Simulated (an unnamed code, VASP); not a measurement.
One calculation of Pt, two programs

File INCAR:

```
ALGO     = Fast           # electronic algorithm
EDIFF    = 1E-7           # SCF threshold, eV
ENCUT    = 520            # plane-wave cutoff, eV
GGA      = PS             # functional
ISIF     = 2              # what is computed and relaxed
ISMEAR   = 0              # smearing method
LASPH    = T              # aspherical terms in the spheres
LCHARG   = T              # write CHGCAR
LELF     = T              # ELF
LREAL    = F              # projectors in reciprocal space
LVHAR    = T            
LWAVE    = F              # write WAVECAR
NBANDS   = 17             # bands
NELM     = 100            # most SCF steps
PREC     = Accurate       # precision mode
SIGMA    = 0.15           # smearing width, eV
```

The input KPOINTS:

```
k-points
0
Gamma
  18 18 10
```

POSCAR

```
Pt
1.0
    2.7606656158      0.0000000000      0.0517624803
   -1.3803328079      2.3908065546     -0.0258812401
    0.0898525125      0.0000000000      4.7921340000
Pt
2
Direct
    0.6666666667      0.3333333333      0.7500000000
    0.3333333333      0.6666666667      0.2500000000
```

Input for the unnamed code:

```yaml
crystal:
  lattice:
    - [2.7606656158, 0.0, 0.0517624803]
    - [-1.3803328079, 2.3908065546, -0.0258812401]
    - [0.0898525125, 0.0, 4.792134]
  atoms:
    - { symbol: Pt, position: [0.6666666667, 0.3333333333, 0.75] }
    - { symbol: Pt, position: [0.3333333333, 0.6666666667, 0.25] }
basis:
  ecutwfc: 420
kpoints:
  mp_grid: { grid: [18, 18, 10] }
hamiltonian:
  xc: pbesol
scf:
  occupations: { method: gaussian, width: 0.15 }
output:
  forces: true
  stress: true
  eigenvalues: true
```

Change from the starting cell: strain +0.0375 x Voigt [0, 0, 0, 0, 1, 0], atoms carried along.

Alike in both runs: task single point; functional PBEsol; k mesh 18 × 18 × 10; occupations gaussian, width 0.15 eV; no spin polarisation.

|  | VASP | unnamed code |
| --- | --- | --- |
| version | VASP 6.6.1 | unnamed code |
| potentials or method | VASP PAW PBE potentials, release 64 (Pt) | scalar-relativistic, plane waves, PAW |
| plane-wave cutoff (eV) | 520 | 420 |
| valence electrons in the cell | 20 | 36 |

The unnamed code gave:

- gap on the k mesh at the Fermi level (eV): none
- pressure (GPa): -10.7
- traceless stress, the component that is largest in VASP (GPa): -0.46
- rms of the force components (eV/Å): 0.004

Q: What did VASP give for the same quantities?

A: gap on the k mesh at the Fermi level (eV): none; pressure (GPa): -11.1; traceless stress, the component that is largest in VASP (GPa): -0.47; rms of the force components (eV/Å): 0.004.

VASP's potentials were made for PBE, not for PBEsol. Atom by atom the forces differ by 0.000 eV/Å (rms over components). A gap of «none» marks a metal or a gap that the smearing closes. VASP's potentials hold 20 valence electrons a cell and the unnamed code's 36, so a difference there can come from the potentials and not from the codes.

Spin-orbit coupling is off throughout.

Time and hardware:

- unnamed code: 47 s of wall time on 1 thread of an Intel Xeon at 2.5 GHz (Skylake/Cascade Lake), started by `dft run input.yaml --threads 1 --pin off --max-ram 2560MiB --backend cpu --events-out ev --progress --plain --runs-dir out`.

Each time is that of a single run on a shared host, so it is rough. A time includes anything else that the run computed. The unnamed code was a development build.
